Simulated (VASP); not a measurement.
A run of VASP 6.6.1 is set up as follows.

The input INCAR:

```
PREC = Accurate ; ENCUT = 500
EDIFF = 1E-7 ; ISMEAR = 0
SIGMA = 0.02 ; LREAL = False
LASPH = True ; NELM = 120
ALGO = Normal ; ISIF = 3
LWAVE = False ; LCHARG = False
GGA = CA ; IBRION = 2
NSW = 100 ; EDIFFG = -0.005
GGA_COMPAT = False ; NELMIN = 4
```

Contents of KPOINTS:

```
regular mesh
0
Gamma
  12 12 12
```

File POSCAR:

```
GaAs
1.0
    0.0000000000      2.8016907857      2.8016907857
    2.8016907857      0.0000000000      2.8016907857
    2.8016907857      2.8016907857      0.0000000000
Ga As
1 1
Direct
    0.0000000000      0.0000000000      0.0000000000
    0.7500000000      0.7500000000      0.7500000000
```

Potentials or basis: VASP PAW LDA potentials, release 64 (Ga_d, As).

Run with:

```bash
$ cat potpaw_LDA.64/Ga_d/POTCAR potpaw_LDA.64/As/POTCAR > POTCAR
$ mpirun -np 1 vasp_std > vasp.out
```

**Question.** What does it give for the relaxed cell?

**Answer.** a = 3.968 Å, b = 3.968 Å, c = 3.968 Å, α = 60.00°, β = 60.00°, γ = 60.00°.

**Question.** Estimate the relaxed volume.

**Answer.** 22.08 Å³/atom.

**Question.** What does it give for the band gap on the k mesh?

**Answer.** 0.50 eV.

Final structure:
```cif
data_structure
_symmetry_space_group_name_H-M 'P 1'
_symmetry_Int_Tables_number 1
_cell_length_a 3.9676
_cell_length_b 3.9676
_cell_length_c 3.9676
_cell_angle_alpha 60.000
_cell_angle_beta 60.000
_cell_angle_gamma 60.000
_cell_volume 44.17
loop_
_atom_site_label
_atom_site_type_symbol
_atom_site_fract_x
_atom_site_fract_y
_atom_site_fract_z
_atom_site_occupancy
Ga1 Ga 0.00000 0.00000 0.00000 1
As1 As 0.75000 0.75000 0.75000 1
```

Caveat: semilocal functionals underestimate gaps, and a narrow one can read as zero. A k mesh can miss the band edges.

The LDA cell relaxation behind this (2 atoms in its input) needed 52 s (wall time) on one MPI rank of Intel Xeon 8481C. The host was shared with other jobs.
